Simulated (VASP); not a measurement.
# In2GaN3 (I-4m2) in VASP: further runs

The runs below take In2GaN3 through single point, with r2SCAN, PBE.

All numbers are computed with VASP 6.6.1; they aren't measurements. Logs are shortened: lines on timing, memory, paths and dates and some standing lists are left out, and cuts for length are marked.

## 1. The cell of the first run

Symmetry: I-4m2, No. 119, tetragonal system. Conventional cell: a = 3.436 Å, b = 3.436 Å, c = 14.750 Å, α = 90.00°, β = 90.00°, γ = 90.00°. Ga (site symmetry -4m2) has 4 N at 2.01 Å within 2.7 Å. Within 2.7 Å of N (site symmetry 2mm) lie 2 Ga at 2.01 Å and 2 In at 2.17 Å. N (site symmetry -4m2) has 4 In at 2.17 Å within 2.9 Å. In (site symmetry 2mm) has 4 N at 2.17 Å within 2.9 Å.

## 2. Single point, r2SCAN (volume changed by +3%)

Contents of POSCAR:

```
In2GaN3
1.0
   -1.7177848209      1.7177848209      7.3749379137
    1.7177848209     -1.7177848209      7.3749379137
    1.7177848209      1.7177848209     -7.3749379137
Ga N In
1 3 2
Direct
    0.0000000000      0.0000000000      0.0000000000
    0.4296274191      0.9296274191      0.5000000000
    0.7500000000      0.2500000000      0.5000000000
    0.0703725809      0.5703725809      0.5000000000
    0.3395418763      0.3395418763      0.0000000000
    0.6604581237      0.6604581237      0.0000000000
```

Contents of INCAR.step1:

```
PREC     = Accurate       # precision mode
ENCUT    = 520            # plane-wave cutoff, eV
ISMEAR   = -1             # smearing method
SIGMA    = 0.02           # smearing width, eV
LREAL    = F              # projectors in reciprocal space
LASPH    = T              # aspherical terms in the spheres
NELM     = 80             # most SCF steps
NBANDS   = 36             # bands
GGA      = PE             # functional
ALGO     = Normal         # electronic algorithm
EDIFF    = 1E-4           # SCF threshold, eV
LWAVE    = T              # write WAVECAR
LCHARG   = F              # write CHGCAR
```

Contents of INCAR.step2:

```
PREC     = Accurate       # precision mode
ENCUT    = 520            # plane-wave cutoff, eV
EDIFF    = 1E-6           # SCF threshold, eV
ISMEAR   = -1             # smearing method
SIGMA    = 0.02           # smearing width, eV
LREAL    = F              # projectors in reciprocal space
LASPH    = T              # aspherical terms in the spheres
NELM     = 80             # most SCF steps
ALGO     = Normal         # electronic algorithm
ISIF     = 2              # what is computed and relaxed
LWAVE    = F              # write WAVECAR
LCHARG   = F              # write CHGCAR
METAGGA  = R2SCAN         # meta-GGA
LMIXTAU  = T            
NBANDS   = 36             # bands
ISTART   = 1
```

Contents of KPOINTS:

```
Automatic mesh
0
Gamma
  8 8 8
```

Potentials or basis: VASP PAW PBE potentials, release 64 (Ga_d, N, In_d).

Launch:

```sh
> cat potpaw_PBE.64/Ga_d/POTCAR potpaw_PBE.64/N/POTCAR potpaw_PBE.64/In_d/POTCAR > POTCAR
> cp INCAR.step1 INCAR
> mpirun -np 1 vasp_std > vasp.out
> cp INCAR.step2 INCAR
> mpirun -np 1 vasp_std > vasp.out
```

OUTCAR:

```text
PREC = Accurate
   ENCUT = 520
   EDIFF = 1E-6
   ISMEAR = -1
   LREAL = F
   LASPH = T
   NELM = 80
   ISIF = 2
   METAGGA = R2SCAN
   ISTART = 1

 ion  position               nearest neighbor table
   1  0.000  0.000  0.000-   4 2.01   2 2.01   4 2.01   2 2.01   5 3.39   6 3.39   6 3.39   6 3.39
                             5 3.39   5 3.39   6 3.39   5 3.39
   2  0.430  0.930  0.500-   1 2.01   1 2.01   5 2.17   5 2.17
   3  0.750  0.250  0.500-   6 2.17   5 2.17   5 2.17   6 2.17
   4  0.070  0.570  0.500-   1 2.01   1 2.01   6 2.17   6 2.17
   5  0.340  0.340  0.000-   3 2.17   3 2.17   2 2.17   2 2.17   1 3.39   1 3.39   1 3.39   1 3.39
                             6 3.59   6 3.59   6 3.59   6 3.59
   6  0.660  0.660  0.000-   3 2.17   3 2.17   4 2.17   4 2.17   1 3.39   1 3.39   1 3.39   1 3.39
                             5 3.59   5 3.59   5 3.59   5 3.59

  LATTYP: Found a body centered tetragonal cell.
 ALAT       =     3.4355696418
 C/A-ratio  =     4.2932838991

  Lattice vectors:

 A1 = (  -1.7177848209,   1.7177848209,   7.3749379137)
 A2 = (   1.7177848209,  -1.7177848209,   7.3749379137)
 A3 = (   1.7177848209,   1.7177848209,  -7.3749379137)

Analysis of symmetry for initial positions (statically):
=====================================================================
 Subroutine PRICEL returns:
 Original cell was already a primitive cell.

 Routine SETGRP: Setting up the symmetry group for a
 body centered tetragonal supercell.

 Subroutine GETGRP returns: Found  8 space group operations
 (whereof  8 operations were pure point group operations)
 out of a pool of 16 trial point group operations.

The static configuration has the point symmetry D_2d.

Analysis of symmetry for dynamics (positions and initial velocities):
=====================================================================
 Subroutine PRICEL returns:
 Original cell was already a primitive cell.

 Routine SETGRP: Setting up the symmetry group for a
 body centered tetragonal supercell.

 Subroutine GETGRP returns: Found  8 space group operations
 (whereof  8 operations were pure point group operations)
 out of a pool of 16 trial point group operations.

The dynamic configuration has the point symmetry D_2d.

 Subroutine INISYM returns: Found  8 space group operations
 (whereof  8 operations are pure point group operations),
 and found     1 'primitive' translations

----------------------------------------------------------------------------------------

                                     Primitive cell

  volume of cell :      87.0474

  direct lattice vectors                    reciprocal lattice vectors
    -1.717784821  1.717784821  7.374937914     0.000000000  0.291072545  0.067797181
     1.717784821 -1.717784821  7.374937914     0.291072545  0.000000000  0.067797181
     1.717784821  1.717784821 -7.374937914     0.291072545  0.291072545  0.000000000

  length of vectors
     7.764745882  7.764745882  7.764745882     0.298863990  0.298863990  0.411638741

  position of ions in fractional coordinates (direct lattice)
     0.000000000  0.000000000  0.000000000
     0.429627419  0.929627419  0.500000000
     0.750000000  0.250000000  0.500000000
     0.070372581  0.570372581  0.500000000
     0.339541876  0.339541876  0.000000000
     0.660458124  0.660458124  0.000000000

  ion indices of the primitive-cell ions
   primitive index   ion index
                 1           1
                 2           2
                 3           3
                 4           4
                 5           5
                 6           6

----------------------------------------------------------------------------------------

 KPOINTS: Automatic mesh

Automatic generation of k-mesh.
 Grid dimensions read from file:
 generate k-points for:    8    8    8

 Generating k-lattice:

  Cartesian coordinates                     Fractional coordinates (reciprocal lattice)
     0.000000000  0.036384068  0.008474648     0.125000000 -0.000000000  0.000000000
     0.036384068  0.000000000  0.008474648    -0.000000000  0.125000000  0.000000000
     0.036384068  0.036384068  0.000000000     0.000000000  0.000000000  0.125000000

  Length of vectors
     0.037357999  0.037357999  0.051454843

  Shift w.r.t. Gamma in fractional coordinates (k-lattice)
     0.000000000  0.000000000  0.000000000

 Subroutine IBZKPT returns following result:
 ===========================================

 Found     59 irreducible k-points:

 Following reciprocal coordinates:
            Coordinates               Weight
  0.000000  0.000000  0.000000      1.000000
  0.125000  0.000000 -0.000000      8.000000
  0.250000  0.000000 -0.000000      8.000000
  0.375000  0.000000 -0.000000      8.000000
  0.500000  0.000000 -0.000000      4.000000
  0.125000  0.125000 -0.000000      8.000000
[... 16 lines left out ...]
  0.250000  0.125000  0.125000     16.000000
  0.375000  0.125000  0.125000      8.000000
 [... further k-points ...]
   k-points           NKPTS =     59   k-points in BZ     NKDIM =     59   number of bands    NBANDS=     36
   number of dos      NEDOS =    301   number of ions     NIONS =      6
   total plane-waves  NPLWV = 216000
   dimension x,y,z NGX =    60 NGY =   60 NGZ =   60
   dimension x,y,z NGXF=   120 NGYF=  120 NGZF=  120
   ions per type =               1   3   2
   NGX,Y,Z   is equivalent  to a cutoff of  12.85, 12.85, 12.85 a.u.
   NGXF,Y,Z  is equivalent  to a cutoff of  25.69, 25.69, 25.69 a.u.
 SYSTEM =  unknown system
   PREC   = accura    normal or accurate (medium, high low for compatibility)
   ISTART =      1    job   : 0-new  1-cont  2-samecut
   ICHARG =      0    charge: 1-file 2-atom 10-const
   ISPIN  =      1    spin polarized calculation?
   LNONCOLLINEAR =      F non collinear calculations
   LSORBIT =      F    spin-orbit coupling
   LASPH  =      T    aspherical Exc in radial PAW
   ENCUT  =  520.0 eV  38.22 Ry    6.18 a.u.  14.44 14.44 14.44*2*pi/ulx,y,z
   NELM   =     80;   NELMIN=  2; NELMDL=  0     # of ELM steps
   EDIFF  = 0.1E-05   stopping-criterion for ELM
   LREAL  =      F    real-space projection
   EDIFFG = 0.1E-04   stopping-criterion for IOM
   NSW    =      0    number of steps for IOM
   IBRION =     -1    ionic relax: 0-MD 1-quasi-New 2-CG
   NFREE  =      0    steps in history (QN), initial steepest desc. (CG)
   ISIF   =      2    stress and relaxation
   ISYM   =      2    0-nonsym 1-usesym 2-fastsym
   POTIM  = 0.5000    time-step for ionic-motion
   TEBEG  =    0.0;   TEEND  =   0.0 temperature during run
   PSTRESS=    0.0 pullay stress
   NELECT =      54.0000    total number of electrons
   NUPDOWN=      -1.0000    fix difference up-down
   EMIN   =  10.00;   EMAX   =-10.00  energy-range for DOS
   EFERMI =   0.00;   METHOD = LEGACY
   ISMEAR =    -1;   SIGMA  =   0.02  broadening in eV -4-tet -1-fermi 0-gaus
   EFERMI_NEDOS =   21; number of points for ismear=-14 and -15
   IALGO  =     38    algorithm
   IMIX   =      4    mixing-type and parameters
     AMIX     =   0.40;   BMIX     =  1.00
     AMIX_MAG =   1.60;   BMIX_MAG =  1.00
  volume/ion in A,a.u.               =      14.51        97.90
  Fermi-wavevector in a.u.,A,eV,Ry     =   1.396221  2.638475 26.523642  1.949433
  Thomas-Fermi vector in A             =   2.519596
   LORBIT       =      0    0 simple, 1 ext, 2 COOP (PROOUT), +10 PAW based schemes
   METAGGA = R2SCAN    functional components
   LHFCALC =     F    Hartree Fock is set to
   AEXX    =    0.0000 exact exchange contribution
   IVDW    =     0    specifies the selected vdW correction
   LEPSILON=     F    determine dielectric tensor
   LRPA    =     F    only Hartree local field effects (RPA)
 non-spin polarized calculation
  energy-cutoff  :      520.00
  volume of cell :       87.05
 maximum number of plane-waves:      2369
 NGX is ok and might be reduce to    60
   NGX = 29   NGY = 29   NGZ = 29

 number of electron      53.9999997 magnetization

 Free energy of the ion-electron system (eV)
  ---------------------------------------------------
  ext. energy  EPLUGINS =         0.00000000
  ---------------------------------------------------
  free energy    TOTEN  =       -85.43263554 eV

  energy without entropy =      -85.43262895  energy(sigma->0) =      -85.43263224

 E-fermi :   5.8703     XC(G=0): -11.6311

 val. band max:        5.7458085095   @ k =   0.0000   0.0000   0.0000
 cond. band min:       5.9726829808   @ k =   0.0000   0.0000   0.0000
 fundamental gap:      0.2268744713
 Fermi energy:         5.8702911194

 k-point     1 :       0.0000    0.0000    0.0000
  band No.  band energies     occupation
      1     -10.0175      2.00000
      2      -9.6784      2.00000
      3      -9.6375      2.00000
      4      -8.2532      2.00000
      5      -8.2532      2.00000
      6      -8.2070      2.00000
[... 28 lines left out ...]
     35      15.8609      0.00000
     36      15.9391      0.00000

 k-point     2 :       0.1250    0.0000   -0.0000
  band No.  band energies     occupation
      1      -9.9747      2.00000
      2      -9.6810      2.00000
      3      -9.6372      2.00000
      4      -8.2469      2.00000
      5      -8.2109      2.00000
      6      -8.1804      2.00000
[... 28 lines left out ...]
     35      15.9801      0.00000
     36      16.0207      0.00000

 k-point     3 :       0.2500    0.0000   -0.0000
  band No.  band energies     occupation
      1      -9.8934      2.00000
      2      -9.6921      2.00000
      3      -9.6414      2.00000
      4      -8.2338      2.00000
      5      -8.1689      2.00000
      6      -8.1343      2.00000
[... 28 lines left out ...]
     35      15.6845      0.00000
     36      16.2433      0.00000
[... 742 lines left out ...]
 k-point    23 :       0.2500    0.1250    0.1250
  band No.  band energies     occupation
      1      -9.7717      2.00000
      2      -9.7188      2.00000
      3      -9.6636      2.00000
      4      -8.1835      2.00000
      5      -8.1282      2.00000
      6      -8.0756      2.00000
[... 28 lines left out ...]
     35      14.9891      0.00000
     36      15.6438      0.00000

 k-point    24 :       0.3750    0.1250    0.1250
  band No.  band energies     occupation
      1      -9.7658      2.00000
      2      -9.7335      2.00000
      3      -9.6596      2.00000
      4      -8.1778      2.00000
      5      -8.1272      2.00000
      6      -8.0857      2.00000
[... 28 lines left out ...]
     35      14.8565      0.00000
     36      15.8618      0.00000

 [... further k-points ...]
[... 5 lines left out ...]
  --------------------------------------------------------------------------------------
  -------------------------------------------------------------------------------------
  Total       -2.0329901     -2.0329901     -2.1243743      0.0000000      0.0000000      0.0000000
  in kB      -37.4188085    -37.4188085    -39.1008080      0.0000000      0.0000000      0.0000000
  external PRESSURE =     -37.9794750 kB  Pullay stress =       0.0000000 kB

 VOLUME and BASIS-vectors are now :
 -----------------------------------------------------------------------------
  energy-cutoff  :      520.00
  volume of cell :       87.05
      direct lattice vectors                 reciprocal lattice vectors
    -1.717784821  1.717784821  7.374937914     0.000000000  0.291072545  0.067797181
     1.717784821 -1.717784821  7.374937914     0.291072545  0.000000000  0.067797181
     1.717784821  1.717784821 -7.374937914     0.291072545  0.291072545  0.000000000

 POSITION                                       TOTAL-FORCE (eV/Angst)
 -----------------------------------------------------------------------------------
      0.00000      0.00000      0.00000         0.000000     -0.000000      0.000000
      1.71778     -0.00000      6.33695        -0.000000      0.000000     -0.063566
      0.00000      1.71778      3.68747         0.000000     -0.000000      0.000000
      1.71778      0.00000      1.03799        -0.000000      0.000000      0.063566
      0.00000      0.00000      5.00820         0.000000     -0.000000     -0.000434
      0.00000      0.00000      9.74168         0.000000     -0.000000      0.000434
 -----------------------------------------------------------------------------------
    total drift:                               -0.000008      0.000008      0.000000

  FREE ENERGIE OF THE ION-ELECTRON SYSTEM (eV)
  ---------------------------------------------------
  free  energy   TOTEN  =       -85.4326355359 eV

  energy  without entropy=      -85.4326289462  energy(sigma->0) =      -85.43263224
```

Wall time 30 min (1 thread of Intel Xeon 6975P-C (Granite Rapids), shared host); peak memory 0.64 GiB.

Results:

```
Free energy            : -85.4326 eV
Pressure               : -3.8 GPa
Largest force          : 0.064 eV/Å
Band gap on the k mesh : 0.23 eV, direct
```

Forces on the atoms (eV/Å):
```
Ga   0.000  0.000  0.000
N    0.000  0.000 -0.064
N    0.000  0.000  0.000
N    0.000  0.000  0.064
In   0.000  0.000  0.000
In   0.000  0.000  0.000
```

Levels at points of the mesh, in eV from the valence-band top:
```tsv
k point	band 23	band 24	band 25	band 26	band 27	band 28	band 29	band 30	band 31	band 32
(0.00, 0.00, 0.00)	-1.54	-1.54	-0.27	0.00	0.00	0.23	3.85	3.89	6.30	6.67
(0.50, 0.00, 0.00)	-2.15	-1.58	-0.93	-0.70	-0.64	3.56	4.57	4.89	6.59	7.40
(0.50, 0.50, 0.00)	-3.00	-2.98	-2.98	-2.41	-2.31	3.30	4.81	5.23	6.32	6.84
(0.50, 0.50, 0.50)	-2.14	-0.84	-0.84	-0.49	-0.49	2.30	2.64	3.65	6.26	8.25
```

Caveat: the PAW data sets were made with another functional, which shifts forces and pressure a little; spin-orbit coupling is left out, which moves the levels of the heavy elements. A k mesh can miss the band edges.

(Part 1 of 2 ends here.)
